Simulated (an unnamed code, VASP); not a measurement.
Two plane-wave programs on In

Contents of INCAR:

```
PREC = Accurate ; ENCUT = 520
EDIFF = 1E-6 ; ISMEAR = -1
SIGMA = 0.2 ; LREAL = F
LASPH = T ; NELM = 60
ALGO = Normal ; ISIF = 2
LWAVE = F ; LCHARG = F
NBANDS = 12
```

File KPOINTS:

```
Automatic mesh
0
Gamma
  12 12 14
```

Contents of POSCAR:

```
In
1.0
   -1.6019898026      1.6281983263      2.4755659685
    1.6281983263     -1.6019898026      2.4755659685
    1.5260503434      1.5260503434     -2.4583443292
In
1
Direct
    0.0000000000      0.0000000000      0.0000000000
```

Input for the unnamed code:

```yaml
crystal:
  lattice:
    - [-1.6019898026, 1.6281983263, 2.4755659685]
    - [1.6281983263, -1.6019898026, 2.4755659685]
    - [1.5260503434, 1.5260503434, -2.4583443292]
  atoms:
    - { symbol: In, position: [0.0, 0.0, 0.0] }
hamiltonian:
  xc: lda
  pseudopotentials:
    kind: paw
    paw:
      In: "pseudopotentials/In.paw"
basis:
  ecutwfc: 420
  fft_grid_basis: typed
kpoints:
  mp_grid: { grid: [12, 12, 14], shift: [0, 0, 0] }
magnetization:
  spin_polarized: false
scf:
  occupations: { method: fermi_dirac, width: 0.2 }
  lower_state_search: "off"
output:
  stress: true
  write_density: true
  write_potential: true
  elf: true
  volumetric_format: npy
```

Alike in both runs: task single point; functional LDA; k mesh 12 × 12 × 14; occupations fermi-dirac, width 0.2 eV; no spin polarisation.

|  | VASP | unnamed code |
| --- | --- | --- |
| version | VASP 6.6.1 | unnamed code |
| potentials or method | VASP PAW LDA potentials, release 64 (In_d), cutoff 520 eV | plane waves (420 eV) with PAW, scalar-relativistic |
| valence electrons in the cell | 13 | 13 |

```tsv
	VASP	unnamed code	unnamed code less VASP
pressure (GPa)	0.2	0.1	-0.03
traceless stress, the component that is largest in VASP (GPa)	0.09	0.09	+0.002
```

LDA's correlation is that of Perdew and Zunger in VASP and of Perdew and Wang (1992) in the unnamed code.

How long it took:

|  | unnamed code | VASP |
| --- | --- | --- |
| wall time | 6.4 s | not given |
| run on | 2 threads | 1 core |
| processor | Arm Neoverse V1 | Intel Xeon Platinum 8259CL (Skylake/Cascade Lake) |
| launch command | `dft run input.yaml --threads 2 --pin off --max-ram 5120MiB --backend cpu --events-out ev --progress --plain --runs-dir out` | `mpirun -np 1 vasp_std > vasp.out` |

Each run was timed once on a shared host, so it is rough. A time includes anything else that the run computed. The unnamed code was a development build.
